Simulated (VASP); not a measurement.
# HfS2 in VASP: single point with PBE+D4

Aim: the single point of HfS2 with PBE+D4.

All numbers are computed with VASP 6.6.1; they aren't measurements. Logs are shortened: lines on timing, memory, paths and dates and some standing lists are left out, and cuts for length are marked.

**1. The cell of the first run**

The cell holds a slab with vacuum, 3 atoms: a = 3.625 Å, b = 3.625 Å, c = 31.235 Å, α = 90.00°, β = 90.00°, γ = 120.00°.

**2. Single point, PBE+D4**

File INCAR:

```
SYSTEM = HfS2
  PREC = Accurate
  ENCUT = 400
  EDIFF = 1E-6
  ISMEAR = 0
  SIGMA = 0.04
  LREAL = .False.
  LASPH = .True.
  NELM = 120
  ALGO = Normal
  ISIF = 2
  LWAVE = .False.
  LCHARG = .True.
  LDIPOL = .True.
  IDIPOL = 3
  DIPOL = 0.5 0.5 0.723
  GGA = PE
  IVDW = 13
  LELF = .True.
  LVHAR = .True.
  LVACPOTAV = .True.
  NBANDS = 18
  GGA_COMPAT = .False.
  NELMDL = -8
```

File KPOINTS:

```
regular mesh
0
Gamma
  12 12 1
  0 0 0
```

File POSCAR:

```
HfS2
1.0
    3.6250887026      0.0000000000      0.0000000000
   -1.8125443513      3.1394189075      0.0000000000
    0.0000000000      0.0000000000     31.2347059302
S Hf
2 1
Direct
    0.0000000000      1.0000000000      0.6762188755
    0.3333333333      0.6666666667      0.7699949804
    0.6666666667      0.3333333333      0.7240192509
```

Potentials or basis: VASP PAW PBE potentials, release 64 (S, Hf_pv).

On the command line:

```sh
cat potpaw_PBE.64/S/POTCAR potpaw_PBE.64/Hf_pv/POTCAR > POTCAR
mpirun -np 1 vasp_std > vasp.out
```

OUTCAR:

```text
SYSTEM = HfS2
   PREC = Accurate
   ENCUT = 400
   EDIFF = 1E-6
   ISMEAR = 0
   LREAL = .False.
   LASPH = .True.
   NELM = 120
   ISIF = 2
   GGA = PE
   IVDW = 13
   NELMDL = -8

 ion  position               nearest neighbor table
   1  0.000  0.000  0.676-   3 2.57   3 2.57   3 2.57
   2  0.333  0.667  0.770-   3 2.54   3 2.54   3 2.54
   3  0.667  0.333  0.724-   2 2.54   2 2.54   2 2.54   1 2.57   1 2.57   1 2.57

  LATTYP: Found a hexagonal cell.
 ALAT       =     3.6250887026
 C/A-ratio  =     8.6162597643

  Lattice vectors:

 A1 = (   3.6250887026,   0.0000000000,   0.0000000000)
 A2 = (  -1.8125443513,   3.1394189075,   0.0000000000)
 A3 = (   0.0000000000,   0.0000000000,  31.2347059302)

Analysis of symmetry for initial positions (statically):
=====================================================================
 Subroutine PRICEL returns:
 Original cell was already a primitive cell.

 Routine SETGRP: Setting up the symmetry group for a
 hexagonal supercell.

 Subroutine GETGRP returns: Found  6 space group operations
 (whereof  6 operations were pure point group operations)
 out of a pool of 24 trial point group operations.

The static configuration has the point symmetry C_3v.

Analysis of symmetry for dynamics (positions and initial velocities):
=====================================================================
 Subroutine PRICEL returns:
 Original cell was already a primitive cell.

 Routine SETGRP: Setting up the symmetry group for a
 hexagonal supercell.

 Subroutine GETGRP returns: Found  6 space group operations
 (whereof  6 operations were pure point group operations)
 out of a pool of 24 trial point group operations.

The dynamic configuration has the point symmetry C_3v.

 Subroutine INISYM returns: Found  6 space group operations
 (whereof  6 operations are pure point group operations),
 and found     1 'primitive' translations

----------------------------------------------------------------------------------------

                                     Primitive cell

  volume of cell :     355.4719

  direct lattice vectors                    reciprocal lattice vectors
     3.625088703  0.000000000  0.000000000     0.275855319  0.159265143  0.000000000
    -1.812544351  3.139418908  0.000000000     0.000000000  0.318530285  0.000000000
     0.000000000  0.000000000 31.234705930     0.000000000  0.000000000  0.032015669

  length of vectors
[... 80 lines left out ...]
   EDIFFG = 0.1E-04   stopping-criterion for IOM
   NSW    =      0    number of steps for IOM
   IBRION =     -1    ionic relax: 0-MD 1-quasi-New 2-CG
   NFREE  =      0    steps in history (QN), initial steepest desc. (CG)
   ISIF   =      2    stress and relaxation
   ISYM   =      2    0-nonsym 1-usesym 2-fastsym
   POTIM  = 0.5000    time-step for ionic-motion
   TEBEG  =    0.0;   TEEND  =   0.0 temperature during run
   PSTRESS=    0.0 pullay stress
   NELECT =      22.0000    total number of electrons
   NUPDOWN=      -1.0000    fix difference up-down
   EMIN   =  10.00;   EMAX   =-10.00  energy-range for DOS
   EFERMI =   0.00;   METHOD = LEGACY
   ISMEAR =     0;   SIGMA  =   0.04  broadening in eV -4-tet -1-fermi 0-gaus
   EFERMI_NEDOS =   21; number of points for ismear=-14 and -15
   IALGO  =     38    algorithm
   IMIX   =      4    mixing-type and parameters
     AMIX     =   0.40;   BMIX     =  1.00
     AMIX_MAG =   1.60;   BMIX_MAG =  1.00
  volume/ion in A,a.u.               =     118.49       799.61
  Fermi-wavevector in a.u.,A,eV,Ry     =   0.647561  1.223713  5.705401  0.419335
  Thomas-Fermi vector in A             =   1.715909
   LORBIT       =      0    0 simple, 1 ext, 2 COOP (PROOUT), +10 PAW based schemes
   GGA     = PE    functional components
   LHFCALC =     F    Hartree Fock is set to
   AEXX    =    0.0000 exact exchange contribution
   IVDW    =    13    specifies the selected vdW correction
   LEPSILON=     F    determine dielectric tensor
   LRPA    =     F    only Hartree local field effects (RPA)
 non-spin polarized calculation
 Gauss-broadening in eV      SIGMA  =   0.04
  energy-cutoff  :      400.00
  volume of cell :      355.47
 maximum number of plane-waves:      6492
 NGX is ok and might be reduce to    24
   NGX = 11   NGY = 11   NGZ =101

 number of electron      22.0000000 magnetization

 dipolmoment           0.000000      0.000000     -0.011752 electrons x Angstroem

 Free energy of the ion-electron system (eV)
  ---------------------------------------------------
  ext. energy  EPLUGINS =         0.00000000
  ---------------------------------------------------
  free energy    TOTEN  =       -22.91194707 eV

  energy without entropy =      -22.91194707  energy(sigma->0) =      -22.91194707

 E-fermi :  -4.3649     XC(G=0):  -2.1573

 val. band max:       -4.5450568755   @ k =   0.0000   0.0000   0.0000
 cond. band min:      -3.3396548541   @ k =   0.5000   0.0000   0.0000
 fundamental gap:      1.2054020214
 Fermi energy:        -4.3649019871

 k-point     1 :       0.0000    0.0000    0.0000
  band No.  band energies     occupation
      1     -35.2370      2.00000
      2     -35.1294      2.00000
      3     -35.1294      2.00000
      4     -17.3707      2.00000
      5     -16.0008      2.00000
      6      -8.6507      2.00000
[... 376 lines left out ...]
      5     -15.8073      2.00000
      6      -8.2718      2.00000
[... 10 lines left out ...]
     17       3.3243      0.00000
     18       4.5986      0.00000

------------------------ aborting loop because EDIFF is reached ----------------------------------------

  DFT-D4 for vdW energy calculation

  Edisp (eV):   -0.58495

  FORCE on cell =-STRESS in cart. coord.  units (eV):
  Direction    XX          YY          ZZ          XY          YZ          ZX
  --------------------------------------------------------------------------------------
  -------------------------------------------------------------------------------------
  Total      -0.51207    -0.51207    -0.69641     0.00000     0.00000    -0.00000
  in kB      -2.30800    -2.30800    -3.13887     0.00000     0.00000    -0.00000
  external pressure =       -2.58 kB  Pullay stress =        0.00 kB

 VOLUME and BASIS-vectors are now :
 -----------------------------------------------------------------------------
  energy-cutoff  :      400.00
  volume of cell :      355.47
      direct lattice vectors                 reciprocal lattice vectors
     3.625088703  0.000000000  0.000000000     0.275855319  0.159265143  0.000000000
    -1.812544351  3.139418908  0.000000000     0.000000000  0.318530285  0.000000000
     0.000000000  0.000000000 31.234705930     0.000000000  0.000000000  0.032015669

 POSITION                                       TOTAL-FORCE (eV/Angst)
 -----------------------------------------------------------------------------------
      0.00000      0.00000     21.12150        -0.000000     -0.000000      0.476623
     -0.00000      2.09295     24.05057         0.000000      0.000000      0.022435
      1.81254      1.04647     22.61453         0.000000      0.000000     -0.499058
 -----------------------------------------------------------------------------------
    total drift:                                0.000000      0.000000      0.000207

  FREE ENERGIE OF THE ION-ELECTRON SYSTEM (eV)
  ---------------------------------------------------
  free  energy   TOTEN  =       -23.4968952443 eV

  energy  without entropy=      -23.4968952443  energy(sigma->0) =      -23.49689524

 vacuum level on the upper side and lower side of the slab         1.704         1.891
```

OSZICAR:

```text
N       E                     dE             d eps       ncg     rms          rms(c)
DAV:   1     0.104093107654E+03    0.10409E+03   -0.81016E+03   844   0.691E+02
DAV:   2    -0.105344581139E+02   -0.11463E+03   -0.11120E+03   932   0.153E+02
DAV:   3    -0.245497331139E+02   -0.14015E+02   -0.13965E+02   950   0.534E+01
[... 18 lines left out ...]
DAV:  22    -0.229119368586E+02   -0.29343E-04   -0.10338E-06   714   0.273E-03    0.215E-03
DAV:  23    -0.229119398836E+02   -0.30250E-05   -0.44510E-08   816   0.778E-04    0.238E-03
DAV:  24    -0.229119423850E+02   -0.25014E-05   -0.19810E-08   740   0.492E-04    0.118E-03
DAV:  25    -0.229119464614E+02   -0.40765E-05   -0.12909E-07   712   0.930E-04    0.554E-04
DAV:  26    -0.229119470677E+02   -0.60630E-06   -0.59323E-09   792   0.263E-04
   1 F= -.23496895E+02 E0= -.23496895E+02  d E =-.485887E-12
```

stdout:

```text
POSCAR found type information on POSCAR S Hf
 POSCAR found :  2 types and       3 ions
 scaLAPACK will be used
 LDA part: xc-table for (Slater+PW92), standard interpolation
 POSCAR, INCAR and KPOINTS ok, starting setup
 FFT: planning ... GRIDC
 FFT: planning ... GRID_SOFT
 FFT: planning ... GRID
 WAVECAR not read
 entering main loop
 -----------------------------------------------------------------------------
|                                                                             |
|           W    W    AA    RRRRR   N    N  II  N    N   GGGG   !!!           |
|           W    W   A  A   R    R  NN   N  II  NN   N  G    G  !!!           |
|           W    W  A    A  R    R  N N  N  II  N N  N  G       !!!           |
|           W WW W  AAAAAA  RRRRR   N  N N  II  N  N N  G  GGG   !            |
|           WW  WW  A    A  R   R   N   NN  II  N   NN  G    G                |
|           W    W  A    A  R    R  N    N  II  N    N   GGGG   !!!           |
|                                                                             |
|     Did not find any points to average over, which means that no vacuum     |
|     field-free region was found. Please increase the size of  your cell     |
|     in the dimension of the dipole correction to obtain accurate            |
|     workfunction values.                                                    |
|                                                                             |
 -----------------------------------------------------------------------------
```

Run time: 2.6 min. Hardware: 1 thread of Intel Xeon 8481C, shared host; peak memory 0.35 GiB.

What came out:

```
Free energy                : -23.4969 eV
Largest force              : 0.499 eV/Å
Band gap on the k mesh     : 1.21 eV (least direct gap 2.07 eV)
Dispersion energy per atom : -0.195 eV
```

Forces in eV/Å, atoms in the order of the input:
```
S    0.000  0.000  0.477
S    0.000  0.000  0.022
Hf   0.000  0.000 -0.499
```

Caveat: spin-orbit coupling is left out, which moves the levels of the heavy elements.
